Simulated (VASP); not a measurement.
# AlP (F-43m) in VASP: notebook

AlP is run at these levels: PBEsol; tasks: single point.

Program: VASP 6.6.1. These are calculated values, not measurements. Logs are shortened: lines on timing, memory, paths and dates and some standing lists are left out, and cuts for length are marked.

## 1. The cell of the first run

It takes space group F-43m (No. 216, cubic). Conventional cell: a = 5.080 Å, b = 5.080 Å, c = 5.080 Å, α = 90.00°, β = 90.00°, γ = 90.00°. Within 2.9 Å of P (site symmetry -43m) lie 4 Al at 2.20 Å. Within 2.9 Å of Al (site symmetry -43m) lie 4 P at 2.20 Å.

## 2. Single point, PBEsol

The input, INCAR:

```
SYSTEM = AlP
PREC = Accurate
ENCUT = 500
EDIFF = 1E-6
ISMEAR = -1
SIGMA = 0.05
LREAL = .False.
LASPH = .True.
NELM = 120
ALGO = Normal
ISIF = 2
LWAVE = .False.
LCHARG = .False.
GGA = PS
NBANDS = 11
GGA_COMPAT = .False.
```

The input, KPOINTS:

```
regular mesh
0
Gamma
  8 8 8
  0 0 0
```

The input, POSCAR:

```
AlP
1.0
    0.0000000000      2.5397843868      2.5397843868
    2.5397843868      0.0000000000      2.5397843868
    2.5397843868      2.5397843868      0.0000000000
P Al
1 1
Direct
    0.7500000000      0.7500000000      0.7500000000
    0.0000000000      0.0000000000      0.0000000000
```

Potentials or basis: VASP PAW PBE potentials, release 64 (P, Al).

Run with:

```sh
$ cat potpaw_PBE.64/P/POTCAR potpaw_PBE.64/Al/POTCAR > POTCAR
$ mpirun -np 1 vasp_std > vasp.out
```

OUTCAR:

```text
SYSTEM = AlP
   PREC = Accurate
   ENCUT = 500
   EDIFF = 1E-6
   ISMEAR = -1
   LREAL = .False.
   LASPH = .True.
   NELM = 120
   ISIF = 2
   GGA = PS

 ion  position               nearest neighbor table
   1  0.750  0.750  0.750-   2 2.20   2 2.20   2 2.20   2 2.20
   2  0.000  0.000  0.000-   1 2.20   1 2.20   1 2.20   1 2.20

  LATTYP: Found a face centered cubic cell.
 ALAT       =     5.0795687736

  Lattice vectors:

 A1 = (   0.0000000000,   2.5397843868,   2.5397843868)
 A2 = (   2.5397843868,   0.0000000000,   2.5397843868)
 A3 = (   2.5397843868,   2.5397843868,   0.0000000000)

Analysis of symmetry for initial positions (statically):
=====================================================================
 Subroutine PRICEL returns:
 Original cell was already a primitive cell.

 Routine SETGRP: Setting up the symmetry group for a
 face centered cubic supercell.

 Subroutine GETGRP returns: Found 24 space group operations
 (whereof 24 operations were pure point group operations)
 out of a pool of 48 trial point group operations.

The static configuration has the point symmetry T_d .

Analysis of symmetry for dynamics (positions and initial velocities):
=====================================================================
 Subroutine PRICEL returns:
 Original cell was already a primitive cell.

 Routine SETGRP: Setting up the symmetry group for a
 face centered cubic supercell.

 Subroutine GETGRP returns: Found 24 space group operations
 (whereof 24 operations were pure point group operations)
 out of a pool of 48 trial point group operations.

The dynamic configuration has the point symmetry T_d .

 Subroutine INISYM returns: Found 24 space group operations
 (whereof 24 operations are pure point group operations),
 and found     1 'primitive' translations

----------------------------------------------------------------------------------------

                                     Primitive cell

  volume of cell :      32.7658

  direct lattice vectors                    reciprocal lattice vectors
     0.000000000  2.539784387  2.539784387    -0.196867105  0.196867105  0.196867105
     2.539784387  0.000000000  2.539784387     0.196867105 -0.196867105  0.196867105
     2.539784387  2.539784387  0.000000000     0.196867105  0.196867105 -0.196867105

  length of vectors
     3.591797525  3.591797525  3.591797525     0.340983829  0.340983829  0.340983829

  position of ions in fractional coordinates (direct lattice)
     0.750000000  0.750000000  0.750000000
     0.000000000  0.000000000  0.000000000

  ion indices of the primitive-cell ions
   primitive index   ion index
                 1           1
                 2           2

----------------------------------------------------------------------------------------

 KPOINTS: regular mesh

Automatic generation of k-mesh.
 Grid dimensions read from file:
 generate k-points for:    8    8    8

 Generating k-lattice:

  Cartesian coordinates                     Fractional coordinates (reciprocal lattice)
    -0.024608388  0.024608388  0.024608388     0.125000000  0.000000000  0.000000000
     0.024608388 -0.024608388  0.024608388     0.000000000  0.125000000  0.000000000
     0.024608388  0.024608388 -0.024608388     0.000000000  0.000000000  0.125000000

  Length of vectors
     0.042622979  0.042622979  0.042622979

  Shift w.r.t. Gamma in fractional coordinates (k-lattice)
     0.000000000  0.000000000  0.000000000

 Subroutine IBZKPT returns following result:
 ===========================================

 Found     29 irreducible k-points:

 Following reciprocal coordinates:
            Coordinates               Weight
  0.000000  0.000000  0.000000      1.000000
  0.125000  0.000000  0.000000      8.000000
  0.250000  0.000000  0.000000      8.000000
  0.375000  0.000000  0.000000      8.000000
  0.500000  0.000000  0.000000      4.000000
  0.125000  0.125000  0.000000      6.000000
[... 16 lines left out ...]
  0.500000  0.250000  0.125000     48.000000
 -0.375000  0.250000  0.125000     24.000000
 [... further k-points ...]
   k-points           NKPTS =     29   k-points in BZ     NKDIM =     29   number of bands    NBANDS=     11
   number of dos      NEDOS =    301   number of ions     NIONS =      2
   total plane-waves  NPLWV =  21952
   dimension x,y,z NGX =    28 NGY =   28 NGZ =   28
   dimension x,y,z NGXF=    56 NGYF=   56 NGZF=   56
   ions per type =               1   1
   NGX,Y,Z   is equivalent  to a cutoff of  12.96, 12.96, 12.96 a.u.
   NGXF,Y,Z  is equivalent  to a cutoff of  25.92, 25.92, 25.92 a.u.
 SYSTEM =  AlP
   PREC   = accura    normal or accurate (medium, high low for compatibility)
   ISTART =      0    job   : 0-new  1-cont  2-samecut
   ICHARG =      2    charge: 1-file 2-atom 10-const
   ISPIN  =      1    spin polarized calculation?
   LNONCOLLINEAR =      F non collinear calculations
   LSORBIT =      F    spin-orbit coupling
   LASPH  =      T    aspherical Exc in radial PAW
   ENCUT  =  500.0 eV  36.75 Ry    6.06 a.u.   6.55  6.55  6.55*2*pi/ulx,y,z
   NELM   =    120;   NELMIN=  2; NELMDL= -5     # of ELM steps
   EDIFF  = 0.1E-05   stopping-criterion for ELM
   LREAL  =      F    real-space projection
   EDIFFG = 0.1E-04   stopping-criterion for IOM
   NSW    =      0    number of steps for IOM
   IBRION =     -1    ionic relax: 0-MD 1-quasi-New 2-CG
   NFREE  =      0    steps in history (QN), initial steepest desc. (CG)
   ISIF   =      2    stress and relaxation
   ISYM   =      2    0-nonsym 1-usesym 2-fastsym
   POTIM  = 0.5000    time-step for ionic-motion
   TEBEG  =    0.0;   TEEND  =   0.0 temperature during run
   PSTRESS=    0.0 pullay stress
   NELECT =       8.0000    total number of electrons
   NUPDOWN=      -1.0000    fix difference up-down
   EMIN   =  10.00;   EMAX   =-10.00  energy-range for DOS
   EFERMI =   0.00;   METHOD = LEGACY
   ISMEAR =    -1;   SIGMA  =   0.05  broadening in eV -4-tet -1-fermi 0-gaus
   EFERMI_NEDOS =   21; number of points for ismear=-14 and -15
   IALGO  =     38    algorithm
   IMIX   =      4    mixing-type and parameters
     AMIX     =   0.40;   BMIX     =  1.00
     AMIX_MAG =   1.60;   BMIX_MAG =  1.00
  volume/ion in A,a.u.               =      16.38       110.56
  Fermi-wavevector in a.u.,A,eV,Ry     =   1.023210  1.933586 14.244729  1.046958
  Thomas-Fermi vector in A             =   2.156931
   LORBIT       =      0    0 simple, 1 ext, 2 COOP (PROOUT), +10 PAW based schemes
   GGA     = PS    functional components
   LHFCALC =     F    Hartree Fock is set to
   AEXX    =    0.0000 exact exchange contribution
   IVDW    =     0    specifies the selected vdW correction
   LEPSILON=     F    determine dielectric tensor
   LRPA    =     F    only Hartree local field effects (RPA)
 non-spin polarized calculation
  energy-cutoff  :      500.00
  volume of cell :       32.77
 maximum number of plane-waves:       869
 NGX is ok and might be reduce to    28
   NGX = 13   NGY = 13   NGZ = 13

 number of electron       7.9999999 magnetization

 Free energy of the ion-electron system (eV)
  ---------------------------------------------------
  ext. energy  EPLUGINS =         0.00000000
  ---------------------------------------------------
  free energy    TOTEN  =       -10.35078855 eV

  energy without entropy =      -10.35078710  energy(sigma->0) =      -10.35078783

 E-fermi :   7.2067     XC(G=0): -10.2221

 val. band max:        6.7375408805   @ k =   0.0000   0.0000   0.0000
 cond. band min:       7.6599187080   @ k =   0.5000   0.5000   0.0000
 fundamental gap:      0.9223778276
 Fermi energy:         7.2067198482

 k-point     1 :       0.0000    0.0000    0.0000
  band No.  band energies     occupation
      1      -6.1853      2.00000
      2       6.7375      1.99983
      3       6.7375      1.99983
      4       6.7375      1.99983
      5      11.5303      0.00000
      6      11.5303      0.00000
      7      11.5303      0.00000
      8      11.8339      0.00000
      9      15.7578      0.00000
     10      15.7578      0.00000
     11      18.4961      0.00000

 k-point     2 :       0.1250    0.0000    0.0000
  band No.  band energies     occupation
      1      -5.9664      2.00000
      2       5.3851      2.00000
      3       6.5563      2.00000
      4       6.5563      2.00000
      5      11.3047      0.00000
      6      11.8781      0.00000
      7      11.8781      0.00000
      8      13.0806      0.00000
      9      15.1643      0.00000
     10      15.1643      0.00000
     11      18.6578      0.00000

 k-point     3 :       0.2500    0.0000    0.0000
  band No.  band energies     occupation
      1      -5.3388      2.00000
      2       3.0742      2.00000
      3       6.2086      2.00000
      4       6.2086      2.00000
      5      10.7907      0.00000
      6      12.1082      0.00000
      7      12.1082      0.00000
      8      15.0422      0.00000
      9      15.2430      0.00000
     10      15.2430      0.00000
     11      17.9480      0.00000

 k-point     4 :       0.3750    0.0000    0.0000
  band No.  band energies     occupation
      1      -4.4483      2.00000
      2       1.0254      2.00000
      3       5.9406      2.00000
      4       5.9406      2.00000
      5      10.4100      0.00000
      6      11.6929      0.00000
      7      11.6929      0.00000
      8      15.4911      0.00000
      9      17.0071      0.00000
     10      17.0071      0.00000
     11      19.1176      0.00000
[... 239 lines left out ...]
 k-point    22 :       0.3750    0.2500    0.1250
  band No.  band energies     occupation
      1      -4.8003      2.00000
      2       2.8470      2.00000
      3       4.3404      2.00000
      4       5.6258      2.00000
      5      10.6767      0.00000
      6      11.7455      0.00000
      7      12.7392      0.00000
      8      14.2515      0.00000
      9      15.9147      0.00000
     10      18.7857      0.00000
     11      20.6679      0.00000

 k-point    23 :       0.5000    0.2500    0.1250
  band No.  band energies     occupation
      1      -3.9668      2.00000
      2       1.3896      2.00000
      3       3.7104      2.00000
      4       5.1098      2.00000
      5      10.6760      0.00000
      6      11.8476      0.00000
      7      13.2600      0.00000
      8      14.5648      0.00000
      9      17.2041      0.00000
     10      19.3134      0.00000
     11      20.7234      0.00000

 k-point    24 :      -0.3750    0.2500    0.1250
  band No.  band energies     occupation
      1      -3.4634      2.00000
      2       0.5881      2.00000
      3       3.5932      2.00000
      4       4.8539      2.00000
      5      10.6310      0.00000
      6      11.5903      0.00000
      7      14.1590      0.00000
      8      15.3001      0.00000
      9      16.7015      0.00000
     10      19.0456      0.00000
     11      21.0946      0.00000

 [... further k-points ...]

------------------------ aborting loop because EDIFF is reached ----------------------------------------

  FORCE on cell =-STRESS in cart. coord.  units (eV):
  Direction    XX          YY          ZZ          XY          YZ          ZX
  --------------------------------------------------------------------------------------
  -------------------------------------------------------------------------------------
  Total        6.2071914      6.2071914      6.2071914      0.0000000      0.0000000      0.0000000
  in kB      303.5185083    303.5185083    303.5185083      0.0000000      0.0000000      0.0000000
  external PRESSURE =     303.5185083 kB  Pullay stress =       0.0000000 kB

 VOLUME and BASIS-vectors are now :
 -----------------------------------------------------------------------------
  energy-cutoff  :      500.00
  volume of cell :       32.77
      direct lattice vectors                 reciprocal lattice vectors
     0.000000000  2.539784387  2.539784387    -0.196867105  0.196867105  0.196867105
     2.539784387  0.000000000  2.539784387     0.196867105 -0.196867105  0.196867105
     2.539784387  2.539784387  0.000000000     0.196867105  0.196867105 -0.196867105

 POSITION                                       TOTAL-FORCE (eV/Angst)
 -----------------------------------------------------------------------------------
      3.80968      3.80968      3.80968         0.000000     -0.000000      0.000000
      0.00000      0.00000      0.00000        -0.000000      0.000000     -0.000000
 -----------------------------------------------------------------------------------
    total drift:                               -0.000000     -0.000000     -0.000000

  FREE ENERGIE OF THE ION-ELECTRON SYSTEM (eV)
  ---------------------------------------------------
  free  energy   TOTEN  =       -10.3507885499 eV

  energy  without entropy=      -10.3507871046  energy(sigma->0) =      -10.35078783
```

Wall time 6.5 s (1 thread of AMD EPYC 9R45 (Zen 5), shared host); peak memory 0.11 GiB.

What came out:

* Free energy: -10.3508 eV
* Pressure: 30.4 GPa
* Band gap on the k mesh: 0.92 eV, indirect (least direct gap 3.52 eV)

Caveat: the PAW data sets were made with another functional, which shifts forces and pressure a little. Expect the measured gap to be larger: semilocal functionals such as PBEsol lack the derivative discontinuity.

## 3. Single point, PBEsol

This run uses another cell than the first one, of 17.34 Å³/atom, 1.058 times its volume.

The input, INCAR:

```
SYSTEM = AlP
  ALGO = Normal
  EDIFF = 1E-6
  ENCUT = 500
  GGA = PS
  GGA_COMPAT = .FALSE.
  ISIF = 2
  ISMEAR = -1
  LASPH = .TRUE.
  LCHARG = .FALSE.
  LREAL = .FALSE.
  LWAVE = .FALSE.
  NBANDS = 11
  NELM = 120
  PREC = Accurate
  SIGMA = 0.05
```

The input, KPOINTS:

```
k-points
0
G
  8 8 8
  0 0 0
```

The input, POSCAR:

```
AlP
1.0
    0.0000000000      2.5880773987      2.5880773987
    2.5880773987      0.0000000000      2.5880773987
    2.5880773987      2.5880773987      0.0000000000
P Al
1 1
Direct
    0.7500000000      0.7500000000      0.7500000000
    0.0000000000      0.0000000000      0.0000000000
```

Potentials or basis: VASP PAW PBE potentials, release 64 (P, Al).

Run with:

```sh
$ cat potpaw_PBE.64/P/POTCAR potpaw_PBE.64/Al/POTCAR > POTCAR
$ mpirun -np 1 vasp_std > vasp.out
```

It used 4.4 s of CPU time on 1 thread of AMD EPYC 9R45 (Zen 5), on a shared host.

The run converged. Its results:

```yaml
Free_energy: -10.6494 eV
Pressure: 20.3 GPa
Band_gap_on_the_k_mesh: 1.07 eV, indirect (least direct gap 3.55 eV)
```

Levels at points of the mesh, in eV from the valence-band top:
```
           k point  band 1  band 2  band 3  band 4  band 5  band 6  band 7  band 8  band 9
(0.00, 0.00, 0.00)  -12.53    0.00    0.00    0.00    4.59    4.72    4.72    4.72    8.97
(0.50, 0.00, 0.00)  -10.40   -6.36   -0.86   -0.86    3.33    4.75    4.75    8.48   12.03
(0.50, 0.50, 0.00)   -9.56   -5.94   -2.47   -2.47    1.07    2.27   12.30   12.30   12.85
```

Caveat: the PAW data sets were made with another functional, which shifts forces and pressure a little. A k mesh can miss the band edges.
